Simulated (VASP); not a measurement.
Write the native input for VASP 6.6.1 that does the following.

```
Task                   : single point
Functional             : LDA
Potentials or basis    : VASP PAW LDA potentials, release 64 (S, Hf_pv)
Cutoff                 : 400 eV
k mesh                 : 12 × 12 × 1
Occupations            : gaussian, width 0.04 eV
Spin                   : no spin polarisation
Dipole correction      : yes
Further INCAR settings : ALGO = Normal; EDIFF = 1e-06; NBANDS = 18; NELMDL = -8
```

The structure of HfS2 lies in POSCAR:

```
HfS2
1.0
    3.5648895438      0.0000000000      0.0000000000
   -1.7824447719      3.0872849066      0.0000000000
    0.0000000000      0.0000000000     25.2173687089
S Hf
2 1
Direct
    0.3333333333      0.6666666667      0.6018109005
    0.6666666667      0.3333333333      0.7170048287
    1.0000000000      0.0000000000      0.6605671107
```

One way to write it, as run:

INCAR

```
SYSTEM = HfS2
  PREC = Accurate
  ENCUT = 400
  EDIFF = 1E-6
  ISMEAR = 0
  SIGMA = 0.04
  LREAL = .False.
  LASPH = .True.
  NELM = 120
  ALGO = Normal
  ISIF = 2
  LWAVE = .False.
  LCHARG = .False.
  LDIPOL = .True.
  IDIPOL = 3
  DIPOL = 0.5 0.5 0.660
  NBANDS = 18
  GGA_COMPAT = .False.
  NELMDL = -8
```

KPOINTS

```
Automatic mesh
0
Gamma
  12 12 1
  0 0 0
```

Potentials or basis: VASP PAW LDA potentials, release 64 (S, Hf_pv).

Launch:

```sh
$ cat potpaw_LDA.64/S/POTCAR potpaw_LDA.64/Hf_pv/POTCAR > POTCAR
$ mpirun -np 1 vasp_std > vasp.out
```

It gave:

```
Largest force          : 0.529 eV/Å
Band gap on the k mesh : 0.95 eV (least direct gap 1.87 eV)
```

Caveat: spin-orbit coupling is left out, which moves the levels of the heavy elements.

It took 43 s on 1 thread of Intel(R) Xeon(R) 6975P-C (Granite Rapids) (shared host), peak memory 0.25 GiB.
